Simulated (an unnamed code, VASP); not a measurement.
# Ge3N4 in VASP and in the unnamed code

File POSCAR:

```
Ge3N4
1.0
    8.0439274434      0.0000000000      0.0000000000
   -4.0219637217      6.9662455122      0.0000000000
    0.0000000000      0.0000000000      3.1724577527
Ge N
6 8
Direct
    0.8277031750      0.2325542184      0.7500000000
    0.5951489566      0.8277031750      0.2500000000
    0.2325542184      0.4048510434      0.2500000000
    0.7674457816      0.5951489566      0.7500000000
    0.4048510434      0.1722968250      0.7500000000
    0.1722968250      0.7674457816      0.2500000000
    0.6666666667      0.3333333333      0.7500000000
    0.3333333333      0.6666666667      0.2500000000
    0.6691731504      0.9685490154      0.7500000000
    0.7006241350      0.6691731504      0.2500000000
    0.9685490154      0.2993758650      0.2500000000
    0.0314509846      0.7006241350      0.7500000000
    0.3308268496      0.0314509846      0.2500000000
    0.2993758650      0.3308268496      0.7500000000
```

The input INCAR.step1:

```
ALGO = Normal ; EDIFF = 1E-5
ENCUT = 660 ; GGA = PE
GGA_COMPAT = False ; ISMEAR = 0
KPAR = 4 ; LASPH = True
LCHARG = False ; LREAL = False
LWAVE = True ; NBANDS = 75
NELM = 120 ; PREC = Accurate
SIGMA = 0.01
```

INCAR.step2

```
ALGO = Normal ; EDIFF = 1E-6
ENCUT = 660 ; GGA_COMPAT = False
ISIF = 2 ; ISMEAR = 0
ISTART = 1 ; KPAR = 4
LASPH = True ; LCHARG = False
LMIXTAU = True ; LREAL = False
LWAVE = False ; METAGGA = R2SCAN
NBANDS = 75 ; NELM = 120
PREC = Accurate ; SIGMA = 0.01
```

The input KPOINTS:

```
k-points
0
Gamma
  6 6 8
```

Input for the unnamed code:

```yaml
crystal:
  lattice:
    - [8.0439274434, 0.0, 0.0]
    - [-4.0219637217, 6.9662455122, 0.0]
    - [0.0, 0.0, 3.1724577527]
  atoms:
    - { symbol: Ge, position: [0.827703175, 0.2325542184, 0.75] }
    - { symbol: Ge, position: [0.5951489566, 0.827703175, 0.25] }
    - { symbol: Ge, position: [0.2325542184, 0.4048510434, 0.25] }
    - { symbol: Ge, position: [0.7674457816, 0.5951489566, 0.75] }
    - { symbol: Ge, position: [0.4048510434, 0.172296825, 0.75] }
    - { symbol: Ge, position: [0.172296825, 0.7674457816, 0.25] }
    - { symbol: "N", position: [0.6666666667, 0.3333333333, 0.75] }
    - { symbol: "N", position: [0.3333333333, 0.6666666667, 0.25] }
    - { symbol: "N", position: [0.6691731504, 0.9685490154, 0.75] }
    - { symbol: "N", position: [0.700624135, 0.6691731504, 0.25] }
    - { symbol: "N", position: [0.9685490154, 0.299375865, 0.25] }
    - { symbol: "N", position: [0.0314509846, 0.700624135, 0.75] }
    - { symbol: "N", position: [0.3308268496, 0.0314509846, 0.25] }
    - { symbol: "N", position: [0.299375865, 0.3308268496, 0.75] }
kpoints:
  mp_grid: { grid: [6, 6, 8] }
  band_path:
    path:
      - [0.0, 0.0, 0.0]
      - [0.5, 0.0, 0.0]
      - [0.3333333333, 0.3333333333, 0.0]
      - [0.0, 0.0, 0.5]
      - [0.5, 0.0, 0.5]
      - [0.3333333333, 0.3333333333, 0.5]
      - [0.0, 0.0, 0.15625]
    npoints: 1
hamiltonian:
  xc: r2scan
scf:
  occupations: { method: fixed }
  n_extra_bands: 7
output:
  forces: true
  stress: true
  eigenvalues: true
```

Change from the starting cell: uniaxial_z strain +3.0%.

Alike in both runs: task single point; functional r2SCAN; k mesh 6 × 6 × 8; no spin polarisation.

|  | VASP | unnamed code |
| --- | --- | --- |
| version | VASP 6.6.1 | unnamed code |
| potentials or method | VASP PAW PBE potentials, release 64 (Ge_d, N) | plane waves, PAW |
| plane-wave cutoff (eV) | 660 | 500 |
| occupations | gaussian, width 0.01 eV | fixed |
| valence electrons in the cell | 124 | 124 |

```csv
,VASP,unnamed code,unnamed code less VASP
gap on the k mesh at the Fermi level (eV),2.29,2.31,+0.020
pressure (GPa),-5.1,-5.8,-0.63
"traceless stress, the component that is largest in VASP (GPa)",-6.03,-6.12,-0.092
rms of the force components (eV/Å),0.005,0.002,-0.0038
```

VASP's potentials were made for PBE, not for r2SCAN. Atom by atom the forces differ by 0.006 eV/Å (rms over components).

Cost of the runs:

- unnamed code: 11 s of wall time on 1 NVIDIA H100 GPU, with 2 threads of an AMD EPYC 7R13 (Zen 3).

Each run was timed once on a shared host, so it is rough. A run may also have computed things that aren't shown. The unnamed code was a development build.
